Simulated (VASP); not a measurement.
## Ti8CO16 (a cell with a defect): single point with PBE

The system is Ti8CO16 (a cell with a defect).

```
CELL_PARAMETERS angstrom
4.64354 4.64354 0.00000
-4.64354 4.64354 0.00000
0.00000 0.00000 5.92737
ATOMIC_POSITIONS crystal
Ti 0.98848 0.48104 0.97366
Ti 0.51462 0.05529 0.97281
Ti 0.97593 0.03317 0.26405
Ti 0.44899 0.53496 0.25101
Ti 0.95441 0.49984 0.46860
Ti 0.53300 0.00689 0.52282
Ti 0.02266 0.98418 0.74036
Ti 0.48223 0.48937 0.72217
O 0.17338 0.44698 0.28801
O 0.70976 0.97687 0.22813
O 0.98427 0.19354 0.01043
O 0.43511 0.73587 0.99517
O 0.08282 0.78160 0.05147
O 0.50759 0.32697 0.01547
O 0.29821 0.98035 0.23366
O 0.77855 0.53901 0.25089
O 0.19571 0.47495 0.77831
O 0.71936 0.96954 0.77078
O 0.95790 0.19598 0.52635
O 0.47512 0.71193 0.52451
O 0.01280 0.78855 0.52995
O 0.51338 0.30800 0.48697
O 0.30497 0.04251 0.73236
O 0.78447 0.51688 0.77315
C 0.27989 0.78633 0.14443
```

| Item | Value |
| --- | --- |
| Program | VASP 6.6.1 |
| Task | single point |
| Functional | PBE |
| Potentials or basis | VASP PAW PBE potentials, release 64 (Ti_sv, O, C) |
| Cutoff | 520 eV |
| k mesh | 1 × 1 × 1 |
| Occupations | fermi-dirac, width 0.01 eV |
| Spin | no spin polarisation |

| Quantity | Value |
| --- | --- |
| Pressure | 8.8 GPa |
| Largest force | 0.204 eV/Å |

Forces on the atoms (eV/Å):
```
Ti  -0.041  0.020  0.100
Ti   0.010 -0.038  0.057
Ti   0.091  0.031  0.010
Ti   0.053  0.032  0.015
Ti   0.027  0.002  0.134
Ti  -0.008 -0.006 -0.078
Ti  -0.018 -0.011  0.096
Ti  -0.007  0.036  0.081
O    0.028 -0.002 -0.038
O   -0.033 -0.067 -0.006
O    0.001 -0.001 -0.044
O    0.113  0.072 -0.155
O   -0.096 -0.085 -0.060
O   -0.021  0.031  0.008
O   -0.099  0.120  0.073
O   -0.074 -0.051 -0.085
O    0.022  0.015 -0.062
O    0.053  0.025 -0.001
O   -0.045  0.022  0.027
O   -0.033  0.026 -0.017
O    0.033 -0.026 -0.057
O    0.038 -0.022 -0.052
O   -0.010  0.006  0.002
O   -0.045 -0.026 -0.047
C    0.061 -0.099  0.100
```

Stress tensor (GPa, compression positive):
```
 3.71  0.04  0.98
 0.04 13.01 -1.90
 0.98 -1.90  9.55
```

Levels at points of the mesh, in eV from the Fermi level:
```
           k point  band 95  band 96  band 97  band 98  band 99  band 100  band 101  band 102
(0.00, 0.00, 0.00)    -3.18    -2.76    -1.24    -0.14     0.14      0.19      0.31      0.51
```

Wall time 100 s on 1 thread of Intel Xeon 8481C, on a shared host, peak memory 0.32 GiB.

Caveat: the k points lie up to 1.06 Å⁻¹ apart, too coarse for converged energies, forces and pressures.
